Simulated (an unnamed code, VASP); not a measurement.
Os in VASP and in the unnamed code

```
Os
1.0
    -1.51494    1.51494    1.51494
     1.51494   -1.51494    1.51494
     1.51494    1.51494   -1.51494
Os
1
Direct
  0.00000 0.00000 0.00000
```

Alike in both runs: task single point; functional r2SCAN; k mesh 16 × 16 × 16; occupations fermi-dirac, width 0.1 eV; no spin polarisation.

|  | VASP | unnamed code |
| --- | --- | --- |
| version | VASP 6.6.1 | unnamed code |
| potentials or method | VASP PAW PBE potentials, release 64 (Os) | plane waves (500 eV) with PAW, scalar-relativistic |
| plane-wave cutoff (eV) | 520 | 500 |
| valence electrons in the cell | 8 | 16 |

The unnamed code gave:

```
pressure (GPa) : 17.2
```

What did VASP give for the same quantities?

Pressure (GPa): 19.0.

VASP's potentials were made for PBE, not for r2SCAN. With one functional, cell and mesh, what is left measures potentials, basis and numerics. VASP's potentials hold 8 valence electrons a cell and the unnamed code's 16, so a difference there can come from the potentials and not from the codes.

Neither program's run includes spin-orbit coupling.

Cost of the runs:

|  | VASP | unnamed code |
| --- | --- | --- |
| wall time | not given | 5.2 s |
| run on | 1 core | 1 thread |
| processor | virtual AMD Turin | Intel Xeon Platinum 8259CL (Skylake/Cascade Lake) |
| launch command | `mpirun -np 1 vasp_std > vasp.out` | `dft run input.yaml --threads 1 --pin off --max-ram 3584MiB --backend cpu --events-out ev --progress --plain --runs-dir out` |

Each time is that of a single run on a host shared with other jobs, which can slow it. A time includes anything else that the run computed. The unnamed code was a development build.
